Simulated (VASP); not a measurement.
AcS2:

```
Ac S
1.0
     0.00000    3.52605    3.52605
     3.52605    0.00000    3.52605
     3.52605    3.52605    0.00000
Ac S
1 2
Cartesian
  0.0000 0.0000 0.0000
  1.7630 1.7630 1.7630
  5.2891 5.2891 5.2891
```

Base run:

- Program: VASP 6.6.1
- Functional: PBE
- Potentials or basis: VASP PAW PBE potentials, release 64 (Ac, S)
- Cutoff: 500 eV
- k mesh: 8 × 8 × 8
- Occupations: gaussian, width 0.05 eV
- Spin: no spin polarisation

Its results: band gap on the k mesh zero (an odd number of electrons rules out a gap without spin polarisation); pressure -0.1 GPa.

The run is repeated on the same cell with these changes: functional from PBE to LDA; potentials or basis from VASP PAW PBE potentials, release 64 (Ac, S) to VASP PAW LDA potentials, release 64 (Ac, S). What comes out?

Band gap on the k mesh zero (an odd number of electrons rules out a gap without spin polarisation); pressure -4.0 GPa.

Caveats: spin-orbit coupling is left out, which moves the levels of the heavy elements; an odd number of electrons without spin polarisation forces a metal; a magnetic or distorted state may lie lower; the cell stands under tension (at least some runs).

Wall times with 3 atoms in the input: LDA single point, 81 s; PBE single point, 87 s. They ran on one MPI rank of Intel Xeon 8259CL. Launch command: `mpirun -np 1 vasp_std > vasp.out`. This isn't a like-for-like benchmark. The hosts were shared, so the times are rough.
